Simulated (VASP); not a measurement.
Set up this calculation in VASP 6.6.1, as the native input.

* Task: single point
* Functional: r2SCAN
* Potentials or basis: VASP PAW PBE potentials, release 64 (I)
* Cutoff: 520 eV
* k mesh: 6 × 6 × 2
* Occupations: gaussian, width 0.01 eV
* Spin: no spin polarisation
* Dipole correction: no
* Further INCAR settings: ALGO = Normal; EDIFF = 1e-06; NBANDS = 22

Crystal: I.

```xyz
4
Lattice="3.7924 -2.2750 0.0000 3.7924 2.2750 0.0000 0.0000 0.0000 9.6627" Properties=species:S:1:pos:R:3 pbc="T T T"
I     3.7924   -1.5710    8.5033
I     3.7924    0.7040    5.9908
I     3.7924    1.5710    1.1594
I     3.7924   -0.7040    3.6719
```

One way to write it, as run:

POSCAR

```
I
1.0
    3.7924080052     -2.2750272080      0.0000000000
    3.7924080052      2.2750272080      0.0000000000
    0.0000000000      0.0000000000      9.6627037061
I
4
Direct
    0.8452745256      0.1547254744      0.8800124193
    0.3452745256      0.6547254744      0.6199875807
    0.1547254744      0.8452745256      0.1199875807
    0.6547254744      0.3452745256      0.3800124193
```

INCAR.step1

```
SYSTEM = I
PREC     = Accurate       ! precision mode
ENCUT    = 520            ! plane-wave cutoff, eV
ISMEAR   = 0              ! smearing method
SIGMA    = 0.01           ! smearing width, eV
LREAL    = .False.        ! projectors in reciprocal space
LASPH    = .True.         ! aspherical terms in the spheres
NELM     = 80             ! most SCF steps
NBANDS   = 22             ! bands
GGA      = PE             ! functional
ALGO     = Normal         ! electronic algorithm
EDIFF    = 1E-4           ! SCF threshold, eV
LWAVE    = .True.         ! write WAVECAR
LCHARG   = .False.        ! write CHGCAR
```

INCAR.step2

```
SYSTEM = I
PREC     = Accurate       ! precision mode
ENCUT    = 520            ! plane-wave cutoff, eV
EDIFF    = 1E-6           ! SCF threshold, eV
ISMEAR   = 0              ! smearing method
SIGMA    = 0.01           ! smearing width, eV
LREAL    = .False.        ! projectors in reciprocal space
LASPH    = .True.         ! aspherical terms in the spheres
NELM     = 80             ! most SCF steps
ALGO     = Normal         ! electronic algorithm
ISIF     = 2              ! what is computed and relaxed
LWAVE    = .False.        ! write WAVECAR
LCHARG   = .False.        ! write CHGCAR
METAGGA  = R2SCAN         ! meta-GGA
LMIXTAU  = .True.       
NBANDS   = 22             ! bands
ISTART   = 1
```

KPOINTS

```
Automatic mesh
0
Gamma
  6 6 2
  0 0 0
```

Potentials or basis: VASP PAW PBE potentials, release 64 (I).

Run with:

```bash
$ cat potpaw_PBE.64/I/POTCAR > POTCAR
$ cp INCAR.step1 INCAR
$ mpirun -np 1 vasp_std > vasp.out
$ cp INCAR.step2 INCAR
$ mpirun -np 1 vasp_std > vasp.out
```

It gave:

```json
{"Pressure": "1.7 GPa", "Largest force": "0.397 eV/Å", "Band gap on the k mesh": "1.37 eV (least direct gap 1.47 eV)"}
```

Caveat: the PAW data sets were made with another functional, which shifts forces and pressure a little; spin-orbit coupling is left out, which moves the levels of the heavy elements.

Wall time 4.1 min on 1 thread of Intel Xeon 8259CL, on a shared host, peak memory 0.35 GiB.
